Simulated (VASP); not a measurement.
Input of a VASP 6.6.1 run:

The input INCAR:

```
SYSTEM = CuSn2
PREC = Accurate
ENCUT = 600
EDIFF = 1E-6
ISMEAR = 0
SIGMA = 0.1
LREAL = .False.
LASPH = .True.
NELM = 120
ALGO = Normal
ISIF = 2
LWAVE = .False.
LCHARG = .False.
GGA = PE
NBANDS = 26
GGA_COMPAT = .False.
```

File KPOINTS:

```
Automatic mesh
0
Gamma
  8 8 8
  0 0 0
```

The input POSCAR:

```
CuSn2
1.0
   -1.4177777593      1.4177777593      4.9233921992
    1.4177777593     -1.4177777593      4.9233921992
    1.4177777593      1.4177777593     -4.9233921992
Cu Sn
1 2
Direct
    0.0000000000      0.0000000000      0.0000000000
    0.3400000000      0.3400000000      0.0000000000
    0.6600000000      0.6600000000      0.0000000000
```

Potentials or basis: VASP PAW PBE potentials, release 64 (Cu, Sn_d).

Launch:

```console
$ cat potpaw_PBE.64/Cu/POTCAR potpaw_PBE.64/Sn_d/POTCAR > POTCAR
$ mpirun -np 1 vasp_std > vasp.out
```

(1) What does it give for the largest force?

(2) What does it give for the pressure?

(3) Predict the band gap on the k mesh.

Results:

(1) 3.882 eV/Å.

(2) 108.5 GPa.

(3) zero (an odd number of electrons rules out a gap without spin polarisation).

Caveat: the stress differs along the axes, from 104 to 117 GPa; spin-orbit coupling is left out, which moves the levels of the heavy elements; forces of over 1 eV/Å act on the atoms, so gaps and moduli don't describe the material at rest.

Run time: the PBE single point behind this (3 atoms in its input) took 3.8 min of wall time on one MPI rank of Intel Xeon (Emerald Rapids). The host was shared, so the time is rough.
